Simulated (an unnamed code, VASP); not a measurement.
## One calculation of Ga3SbN2, two programs

```
Ga Sb N
1.0
     2.91144    0.00000    0.00000
     0.00000    2.91144    0.00000
     0.00000    0.00000   10.90421
Ga Sb N
3 1 2
Direct
  0.50000 0.50000 0.26318
  0.50000 0.50000 0.50000
  0.50000 0.50000 0.73682
  0.00000 0.00000 0.00000
  0.00000 0.00000 0.20886
  0.00000 0.00000 0.79114
```

Change from the starting cell: species swapped into the Mg3HgAu2 type (P4/mmm, No. 123).

Alike in both runs: functional PBE; k mesh 6 × 6 × 2; occupations gaussian, width 0.1 eV; no spin polarisation.

The unnamed code relaxed the structure, and its values are those at the end. VASP's run is a single point on that final structure, the one shown.

|  | VASP | unnamed code |
| --- | --- | --- |
| version | VASP 6.6.1 | unnamed code |
| potentials or method | VASP PAW PBE potentials, release 64 (Ga_d, Sb_d_GW, N) | scalar-relativistic, plane waves, PAW |
| plane-wave cutoff (eV) | 700 | 420 |
| valence electrons in the cell | 64 | 64 |

```tsv
	VASP	unnamed code	unnamed code less VASP
gap on the k mesh at the Fermi level (eV)	none	none	-
pressure (GPa)	0.0	-0.2	-0.20
rms of the force components (eV/Å)	0.008	0.002	-0.0059
```

A gap of «none» marks a metal or a gap that the smearing closes.

Spin-orbit coupling is off throughout.

How long it took:

- unnamed code: 238 s of wall time on 1 thread of an AMD EPYC (Zen 3), started by `dft run input.yaml --threads 1 --pin off --max-ram 2560MiB --backend cpu --events-out ev --progress --plain --runs-dir out`.

Each time is that of a single run on a shared host, so it is rough. The unnamed code's time covers its whole relaxation, of 17 steps. The unnamed code was a development build.
